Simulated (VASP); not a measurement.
# C (C2/m) in VASP: relaxation of the atoms with PBE+D3(BJ)

Aim: the relaxation of the atoms of C with PBE+D3(BJ).

Program: VASP 6.6.1. These are calculated values, not measurements. Logs are shortened: lines on timing, memory, paths and dates and some standing lists are left out, and cuts for length are marked.

## Step 1: The cell of the first run

It takes space group C2/m (No. 12, monoclinic). The conventional cell has a = 4.269 Å, b = 2.465 Å, c = 3.634 Å, α = 90.00°, β = 111.83°, γ = 90.00°. C (site symmetry m) has 3 C at 1.42 Å within 1.9 Å.

## Step 2: Relaxation of the atoms, PBE+D3(BJ) (shear of c along a, cell held: +2.0 %)

INCAR

```
SYSTEM = C
ALGO = Normal ; EDIFF = 1E-6
EDIFFG = -0.008 ; ENCUT = 520
GGA = PE ; IBRION = 2
ISIF = 2 ; ISMEAR = 0
IVDW = 12 ; LASPH = .True.
LCHARG = .False. ; LREAL = .False.
LWAVE = .False. ; NELM = 60
NSW = 60 ; PREC = Accurate
SIGMA = 0.02
```

KPOINTS

```
k-points
0
Gamma
  8 12 8
  0 0 0
```

POSCAR

```
C
1.0
    4.2694048708      0.0000000000      0.0000000000
    0.0000000000      2.4649234225      0.0000000000
   -1.3512023561      0.0000000000      3.3739455666
C
4
Direct
    0.8333715330      0.0000000000      0.0001140593
    0.6666284670      0.5000000000      0.9998859407
    0.3333715330      0.5000000000      0.0001140593
    0.1666284670      0.0000000000      0.9998859407
```

Potentials or basis: VASP PAW PBE potentials, release 64 (C).

Command:

```
> cat potpaw_PBE.64/C/POTCAR > POTCAR
> mpirun -np 1 vasp_std > vasp.out
```

OUTCAR:

```text
SYSTEM = C
   EDIFF = 1E-6
   EDIFFG = -0.008
   ENCUT = 520
   GGA = PE
   IBRION = 2
   ISIF = 2
   ISMEAR = 0
   IVDW = 12
   LASPH = .True.
   LREAL = .False.
   NELM = 60
   NSW = 60
   PREC = Accurate
 IVDW          = 12

 ion  position               nearest neighbor table
   1  0.833  0.000  0.000-   4 1.42   2 1.42   2 1.42
   2  0.667  0.500  1.000-   3 1.42   1 1.42   1 1.42
   3  0.333  0.500  0.000-   2 1.42   4 1.42   4 1.42
   4  0.167  0.000  1.000-   1 1.42   3 1.42   3 1.42

  LATTYP: Found a simple monoclinic cell.
 ALAT       =     3.6344540847
 B/A-ratio  =     0.6782100874
 C/A-ratio  =     1.1747032075
 COS(beta)  =    -0.3717758774

  Lattice vectors:

 A1 = (  -1.3512023561,   0.0000000000,   3.3739455666)
 A2 = (   0.0000000000,  -2.4649234225,   0.0000000000)
 A3 = (   4.2694048708,   0.0000000000,   0.0000000000)

Analysis of symmetry for initial positions (statically):
=====================================================================
 Subroutine PRICEL returns following result:

  LATTYP: Found a base centered monoclinic cell.
 ALAT       =     4.2694048708
 B/A-ratio  =     0.5773459058
 C/A-ratio  =     0.8512788538
 COS(beta)  =    -0.3717758774

  Lattice vectors:

 A1 = (   2.1347024354,  -1.2324617113,   0.0000000000)
 A2 = (   2.1347024354,   1.2324617113,   0.0000000000)
 A3 = (  -1.3512023561,   0.0000000000,   3.3739455666)

   2 primitive cells build up your supercell.

 Routine SETGRP: Setting up the symmetry group for a
 simple monoclinic supercell.

 Subroutine GETGRP returns: Found  4 space group operations
 (whereof  4 operations were pure point group operations)
 out of a pool of  4 trial point group operations.

The static configuration has the point symmetry C_2h.

Analysis of symmetry for dynamics (positions and initial velocities):
=====================================================================
 Subroutine PRICEL returns following result:

  LATTYP: Found a base centered monoclinic cell.
 ALAT       =     4.2694048708
 B/A-ratio  =     0.5773459058
 C/A-ratio  =     0.8512788538
 COS(beta)  =    -0.3717758774

  Lattice vectors:

 A1 = (   2.1347024354,  -1.2324617113,   0.0000000000)
 A2 = (   2.1347024354,   1.2324617113,   0.0000000000)
 A3 = (  -1.3512023561,   0.0000000000,   3.3739455666)

   2 primitive cells build up your supercell.

 Routine SETGRP: Setting up the symmetry group for a
 simple monoclinic supercell.

 Subroutine GETGRP returns: Found  4 space group operations
 (whereof  4 operations were pure point group operations)
 out of a pool of  4 trial point group operations.

The dynamic configuration has the point symmetry C_2h.

 Subroutine INISYM returns: Found  4 space group operations
 (whereof  4 operations are pure point group operations),
 and found     2 'primitive' translations

----------------------------------------------------------------------------------------

                                     Primitive cell

  volume of cell :      17.7533

  direct lattice vectors                    reciprocal lattice vectors
     2.134702435 -1.232461711  0.000000000     0.234224682 -0.405692116  0.093802623
     2.134702435  1.232461711  0.000000000     0.234224682  0.405692116  0.093802623
    -1.351202356  0.000000000  3.373945567     0.000000000  0.000000000  0.296388896

  length of vectors
     2.464937394  2.464937394  3.634454085     0.477751219  0.477751219  0.296388896

  position of ions in fractional coordinates (direct lattice)
     0.833371533  0.833371533  0.000114059
     0.166628467  0.166628467  0.999885941

  ion indices of the primitive-cell ions
   primitive index   ion index
                 1           1
                 2           4

----------------------------------------------------------------------------------------

 KPOINTS: k-points

Automatic generation of k-mesh.
 Grid dimensions read from file:
 generate k-points for:    8   12    8

 Generating k-lattice:

  Cartesian coordinates                     Fractional coordinates (reciprocal lattice)
     0.029278085  0.000000000  0.011725328     0.125000000  0.000000000  0.000000000
     0.000000000  0.033807676  0.000000000     0.000000000  0.083333333  0.000000000
     0.000000000  0.000000000  0.037048612     0.000000000  0.000000000  0.125000000

  Length of vectors
     0.031538700  0.033807676  0.037048612

  Shift w.r.t. Gamma in fractional coordinates (k-lattice)
     0.000000000  0.000000000  0.000000000

 Subroutine IBZKPT returns following result:
 ===========================================

 Found    238 irreducible k-points:

 Following reciprocal coordinates:
            Coordinates               Weight
  0.000000  0.000000  0.000000      1.000000
  0.125000  0.000000  0.000000      2.000000
  0.250000  0.000000  0.000000      2.000000
  0.375000  0.000000 -0.000000      2.000000
  0.500000  0.000000  0.000000      1.000000
  0.000000  0.083333  0.000000      2.000000
[... 16 lines left out ...]
  0.250000  0.333333  0.000000      4.000000
  0.375000  0.333333 -0.000000      4.000000
 [... further k-points ...]
   k-points           NKPTS =    238   k-points in BZ     NKDIM =    238   number of bands    NBANDS=     12
   number of dos      NEDOS =    301   number of ions     NIONS =      4
   total plane-waves  NPLWV =  16128
   dimension x,y,z NGX =    32 NGY =   18 NGZ =   28
   dimension x,y,z NGXF=    64 NGYF=   36 NGZF=   56
   ions per type =               4
   NGX,Y,Z   is equivalent  to a cutoff of  12.46, 12.14, 12.81 a.u.
   NGXF,Y,Z  is equivalent  to a cutoff of  24.92, 24.28, 25.62 a.u.
 SYSTEM =  C
   PREC   = accura    normal or accurate (medium, high low for compatibility)
   ISTART =      0    job   : 0-new  1-cont  2-samecut
   ICHARG =      2    charge: 1-file 2-atom 10-const
   ISPIN  =      1    spin polarized calculation?
   LNONCOLLINEAR =      F non collinear calculations
   LSORBIT =      F    spin-orbit coupling
   LASPH  =      T    aspherical Exc in radial PAW
   ENCUT  =  520.0 eV  38.22 Ry    6.18 a.u.   7.94  4.58  6.76*2*pi/ulx,y,z
   NELM   =     60;   NELMIN=  2; NELMDL= -5     # of ELM steps
   EDIFF  = 0.1E-05   stopping-criterion for ELM
   LREAL  =      F    real-space projection
   EDIFFG = -.8E-02   stopping-criterion for IOM
   NSW    =     60    number of steps for IOM
   IBRION =      2    ionic relax: 0-MD 1-quasi-New 2-CG
   NFREE  =      1    steps in history (QN), initial steepest desc. (CG)
   ISIF   =      2    stress and relaxation
   ISYM   =      2    0-nonsym 1-usesym 2-fastsym
   POTIM  = 0.5000    time-step for ionic-motion
   TEBEG  =    0.0;   TEEND  =   0.0 temperature during run
   PSTRESS=    0.0 pullay stress
   NELECT =      16.0000    total number of electrons
   NUPDOWN=      -1.0000    fix difference up-down
   EMIN   =  10.00;   EMAX   =-10.00  energy-range for DOS
   EFERMI =   0.00;   METHOD = LEGACY
   ISMEAR =     0;   SIGMA  =   0.02  broadening in eV -4-tet -1-fermi 0-gaus
   EFERMI_NEDOS =   21; number of points for ismear=-14 and -15
   IALGO  =     38    algorithm
   IMIX   =      4    mixing-type and parameters
     AMIX     =   0.40;   BMIX     =  1.00
     AMIX_MAG =   1.60;   BMIX_MAG =  1.00
  volume/ion in A,a.u.               =       8.88        59.90
  Fermi-wavevector in a.u.,A,eV,Ry     =   1.255101  2.371796 21.432952  1.575278
  Thomas-Fermi vector in A             =   2.388874
   LORBIT       =      0    0 simple, 1 ext, 2 COOP (PROOUT), +10 PAW based schemes
   GGA     = PE    functional components
   LHFCALC =     F    Hartree Fock is set to
   AEXX    =    0.0000 exact exchange contribution
   IVDW    =    12    specifies the selected vdW correction
   LEPSILON=     F    determine dielectric tensor
   LRPA    =     F    only Hartree local field effects (RPA)
 conjugate gradient relaxation of ions
 non-spin polarized calculation
 Gauss-broadening in eV      SIGMA  =   0.02
  energy-cutoff  :      520.00
  volume of cell :       35.51
 maximum number of plane-waves:       976
   NGX = 15   NGY =  9   NGZ = 13

--------------------------------------- Ionic step        1  -------------------------------------------

 number of electron      16.0000002 magnetization

 Free energy of the ion-electron system (eV)
  ---------------------------------------------------
  ext. energy  EPLUGINS =         0.00000000
  ---------------------------------------------------
  free energy    TOTEN  =       -36.84839499 eV

  energy without entropy =      -36.84839499  energy(sigma->0) =      -36.84839499

------------------------ aborting loop because EDIFF is reached ----------------------------------------

 Edisp (eV)   -0.62116

 E8    (eV) :    -0.1759

  FORCE on cell =-STRESS in cart. coord.  units (eV):
  Direction    XX          YY          ZZ          XY          YZ          ZX
  --------------------------------------------------------------------------------------
  -------------------------------------------------------------------------------------
  Total       0.18127     0.16142    -0.05075     0.00000     0.00000    -0.02343
  in kB       8.17950     7.28402    -2.29000     0.00000     0.00000    -1.05725
  external pressure =        4.39 kB  Pullay stress =        0.00 kB
[... 65 lines left out ...]
  energy  without entropy=      -37.4695621412  energy(sigma->0) =      -37.46956214

--------------------------------------- Ionic step        3  -------------------------------------------

 number of electron      16.0000002 magnetization

 Free energy of the ion-electron system (eV)
  ---------------------------------------------------
  ext. energy  EPLUGINS =         0.00000000
  ---------------------------------------------------
  free energy    TOTEN  =       -36.84840026 eV

  energy without entropy =      -36.84840026  energy(sigma->0) =      -36.84840026

 E-fermi :   4.4684     XC(G=0): -10.2847

 val. band max:        4.3733809077   @ k =   0.0000   0.3333   0.0000
 cond. band min:       4.9030430313   @ k =   0.0000   0.3333   0.5000
 fundamental gap:      0.5296621235
 Fermi energy:         4.4684090479

 k-point     1 :       0.0000    0.0000    0.0000
  band No.  band energies     occupation
      1     -15.0185      2.00000
      2      -9.5842      2.00000
      3      -8.5562      2.00000
      4      -1.9503      2.00000
      5      -1.7889      2.00000
      6       1.6249      2.00000
      7       1.6299      2.00000
      8       1.9947      2.00000
      9       6.0281      0.00000
     10       8.8687      0.00000
     11      11.8452      0.00000
     12      13.0002      0.00000
[... 331 lines left out ...]
 k-point    24 :       0.3750    0.3333   -0.0000
  band No.  band energies     occupation
      1     -12.2093      2.00000
      2     -10.7669      2.00000
      3      -6.6334      2.00000
      4      -5.2674      2.00000
      5      -2.9542      2.00000
      6      -1.2113      2.00000
      7       0.8198      2.00000
      8       1.9358      2.00000
      9       7.7018      0.00000
     10       9.3794      0.00000
     11      12.4341      0.00000
     12      13.0289      0.00000

 [... further k-points ...]

------------------------ aborting loop because EDIFF is reached ----------------------------------------

 Edisp (eV)   -0.62116

 E8    (eV) :    -0.1759

  FORCE on cell =-STRESS in cart. coord.  units (eV):
  Direction    XX          YY          ZZ          XY          YZ          ZX
  --------------------------------------------------------------------------------------
  -------------------------------------------------------------------------------------
  Total       0.17831     0.16446    -0.05220     0.00000     0.00000    -0.02341
  in kB       8.04586     7.42092    -2.35566     0.00000     0.00000    -1.05619
  external pressure =        4.37 kB  Pullay stress =        0.00 kB
[... 19 lines left out ...]
  FREE ENERGIE OF THE ION-ELECTRON SYSTEM (eV)
  ---------------------------------------------------
  free  energy   TOTEN  =       -37.4695643792 eV

  energy  without entropy=      -37.4695643792  energy(sigma->0) =      -37.46956438

 reached required accuracy - stopping structural energy minimisation
```

Wall time 64 s (1 thread of Oxide Virtual Turin-like, shared host); peak memory 0.18 GiB.

What came out:

| Quantity | Value |
| --- | --- |
| Free energy | -37.4696 eV |
| Energy gained by relaxing | 0.0 meV/atom |
| Ionic steps | 3 |
| Pressure after relaxing | 0.4 GPa |
| Largest force after relaxing | 0.003 eV/Å |
| Dispersion energy per atom | -0.155 eV |

Forces on the atoms (eV/Å):
```
C    0.003  0.000  0.001
C   -0.003  0.000 -0.001
C    0.003  0.000  0.001
C   -0.003  0.000 -0.001
```

Stress tensor (GPa, compression positive):
```
 0.80  0.00 -0.11
 0.00  0.74  0.00
-0.11  0.00 -0.24
```

Final structure:
```cif
data_structure
_symmetry_space_group_name_H-M 'P 1'
_symmetry_Int_Tables_number 1
_cell_length_a 4.2694
_cell_length_b 2.4649
_cell_length_c 3.6345
_cell_angle_alpha 90.000
_cell_angle_beta 111.825
_cell_angle_gamma 90.000
_cell_volume 35.51
loop_
_atom_site_label
_atom_site_type_symbol
_atom_site_fract_x
_atom_site_fract_y
_atom_site_fract_z
_atom_site_occupancy
C1 C 0.83339 0.00000 0.00019 1
C2 C 0.66661 0.50000 0.99981 1
C3 C 0.33339 0.50000 0.00019 1
C4 C 0.16661 0.00000 0.99981 1
```

Caveat: the cell differs from its parent crystal (shear of c along a, cell held: +2.0 %).
